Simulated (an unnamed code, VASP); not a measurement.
**ZnS: VASP beside the unnamed code**

INCAR

```
SYSTEM = ZnS
  PREC = Accurate
  ENCUT = 520
  EDIFF = 1E-6
  ISMEAR = 0
  SIGMA = 0.05
  LREAL = .False.
  LASPH = .True.
  NELM = 60
  ALGO = Normal
  ISIF = 2
  LWAVE = .False.
  LCHARG = .False.
  GGA = PE
  NBANDS = 46
```

The input KPOINTS:

```
regular mesh
0
Gamma
  6 6 6
  0 0 0
```

File POSCAR:

```
ZnS
1.0
    5.4093000000      0.0000000000      0.0000000000
    0.0000000000     -5.4093000000      0.0000000000
    0.0000000000      0.0000000000     -5.4093000000
Zn S
4 4
Direct
    0.0000000000      0.5000000000      0.5000000000
    0.5000000000      0.0000000000      0.5000000000
    0.5000000000      0.5000000000      0.0000000000
    0.0000000000      0.0000000000      0.0000000000
    0.7500000000      0.7438439354      0.7500000000
    0.2500000000      0.2500000000      0.7500000000
    0.2500000000      0.7500000000      0.2500000000
    0.7500000000      0.2500000000      0.2500000000
```

Input for the unnamed code:

```yaml
crystal:
  lattice:
    - [5.4093, 0.0, 0.0]
    - [0.0, -5.4093, 0.0]
    - [0.0, 0.0, -5.4093]
  atoms:
    - { symbol: Zn, position: [0.0, 0.5, 0.5] }
    - { symbol: Zn, position: [0.5, 0.0, 0.5] }
    - { symbol: Zn, position: [0.5, 0.5, 0.0] }
    - { symbol: Zn, position: [0.0, 0.0, 0.0] }
    - { symbol: S, position: [0.75, 0.7438439354, 0.75] }
    - { symbol: S, position: [0.25, 0.25, 0.75] }
    - { symbol: S, position: [0.25, 0.75, 0.25] }
    - { symbol: S, position: [0.75, 0.25, 0.25] }
basis:
  ecutwfc: 420
kpoints:
  mp_grid: { grid: [6, 6, 6] }
hamiltonian:
  xc: pbe
scf:
  occupations: { method: gaussian, width: 0.05 }
output:
  forces: true
  stress: true
  eigenvalues: true
  write_density: true
  write_potential: true
  elf: true
  volumetric_format: npy
```

Alike in both runs: task single point; functional PBE; k mesh 6 × 6 × 6; occupations gaussian, width 0.05 eV; no spin polarisation.

```csv
,VASP,unnamed code
version,VASP 6.6.1,unnamed code
potentials or method,"VASP PAW PBE potentials, release 64 (Zn, S)","scalar-relativistic, plane waves, PAW"
plane-wave cutoff (eV),520,420
valence electrons in the cell,72,72
```

```tsv
	VASP	unnamed code	unnamed code less VASP
gap on the k mesh at the Fermi level (eV)	2.09	2.09	-0.005
least direct gap on the mesh (eV)	2.09	2.09	-0.005
pressure (GPa)	1.5	1.4	-0.16
traceless stress, the component that is largest in VASP (GPa)	0.19	0.19	-0.003
rms of the force components (eV/Å)	0.071	0.071	-0.0005
```

Atom by atom the forces differ by 0.001 eV/Å (rms over components).

Cost of the runs:

|  | VASP | unnamed code |
| --- | --- | --- |
| wall time | not given | 26 s |
| run on | 1 core | 2 threads |
| processor | Intel Xeon Platinum 8488C (Sapphire Rapids) | Arm Neoverse V2 |
| launch command | `mpirun -np 1 vasp_std > vasp.out` | `dft run input.yaml --threads 2 --pin off --max-ram 5120MiB --backend cpu --events-out ev --progress --plain --runs-dir out` |

Each time is that of a single run on a shared host, so it is rough. A time includes anything else that the run computed. The unnamed code was a development build.
